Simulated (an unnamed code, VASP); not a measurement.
One calculation of Bi4Te, two programs

The input INCAR:

```
SYSTEM = Bi4Te
ALGO = Fast
EDIFF = 1E-6
EDIFFG = -0.01
ENCUT = 600
GGA = PE
IBRION = 2
ISIF = 3
ISMEAR = 0
LASPH = .True.
LCHARG = .False.
LREAL = .False.
LWAVE = .False.
NELM = 100
NSW = 100
PREC = Accurate
SIGMA = 0.1
```

File KPOINTS:

```
k-points
0
Gamma
  8 8 8
  0 0 0
```

The input POSCAR:

```
Bi4Te
1.0
   -3.6067553653      3.6067553653      3.6067553653
    3.6067553653     -3.6067553653      3.6067553653
    3.6067553653      3.6067553653     -3.6067553653
Bi Te
4 1
Direct
    0.0000000000      0.0000000000      0.5000000000
    0.5000000000      0.0000000000      0.0000000000
    0.0000000000      0.5000000000      0.0000000000
    0.5000000000      0.5000000000      0.5000000000
    0.0000000000      0.0000000000      0.0000000000
```

Input for the unnamed code:

```yaml
crystal:
  lattice:
    - [-3.6067553653, 3.6067553653, 3.6067553653]
    - [3.6067553653, -3.6067553653, 3.6067553653]
    - [3.6067553653, 3.6067553653, -3.6067553653]
  atoms:
    - { symbol: Bi, position: [0.0, 0.0, 0.5] }
    - { symbol: Bi, position: [0.5, 0.0, 0.0] }
    - { symbol: Bi, position: [0.0, 0.5, 0.0] }
    - { symbol: Bi, position: [0.5, 0.5, 0.5] }
    - { symbol: Te, position: [0.0, 0.0, 0.0] }
basis:
  ecutwfc: 420
kpoints:
  mp_grid: { grid: [8, 8, 8] }
hamiltonian:
  xc: pbe
scf:
  occupations: { method: gaussian, width: 0.1 }
output:
  forces: true
  stress: true
  eigenvalues: true
  write_density: true
  write_potential: true
  elf: true
  volumetric_format: npy
relax:
  adjacent_minimum: "off"
  f_tol: 0.01
  max_steps: 80
  cell: { stress_tol: 0.05 }
```

Change from the starting cell: species swapped into the Hg4Pt type (Im-3m, No. 229).

Alike in both runs: task relaxation of cell and atoms; functional PBE; k mesh 8 × 8 × 8; occupations gaussian, width 0.1 eV; no spin polarisation.

```csv
,VASP,unnamed code
version,VASP 6.6.1,unnamed code
potentials or method,"VASP PAW PBE potentials, release 64 (Bi_d, Te)","scalar-relativistic, plane waves, PAW"
plane-wave cutoff (eV),600,420
valence electrons in the cell,66,76
```

The unnamed code gave:

- gap on the k mesh at the Fermi level, each at its own relaxed structure (eV): none
- relaxed volume (Å³/atom): 37.90
- relaxed length of the cell vector where the two differ most in proportion (Å): 6.267

Question: What did VASP give for the same quantities?

Answer: gap on the k mesh at the Fermi level, each at its own relaxed structure (eV): none; relaxed volume (Å³/atom): 37.87; relaxed length of the cell vector where the two differ most in proportion (Å): 6.265.

A gap of «none» marks a metal or a gap that the smearing closes. VASP's potentials hold 66 valence electrons a cell and the unnamed code's 76, so a difference there can come from the potentials and not from the codes.

Spin-orbit coupling is off throughout.

Run times:

|  | unnamed code | VASP |
| --- | --- | --- |
| wall time | 67 s | not given |
| run on | 1 thread | 1 core |
| processor | Arm Neoverse V1 | virtual AMD Turin |
| launch command | `dft run input.yaml --threads 1 --pin off --max-ram 2560MiB --backend cpu --events-out ev --progress --plain --runs-dir out` | `mpirun -np 1 vasp_std > vasp.out` |

Each time is that of a single run on a shared host, so it is rough. The unnamed code's time covers its whole relaxation, of 4 steps. The unnamed code was a development build.
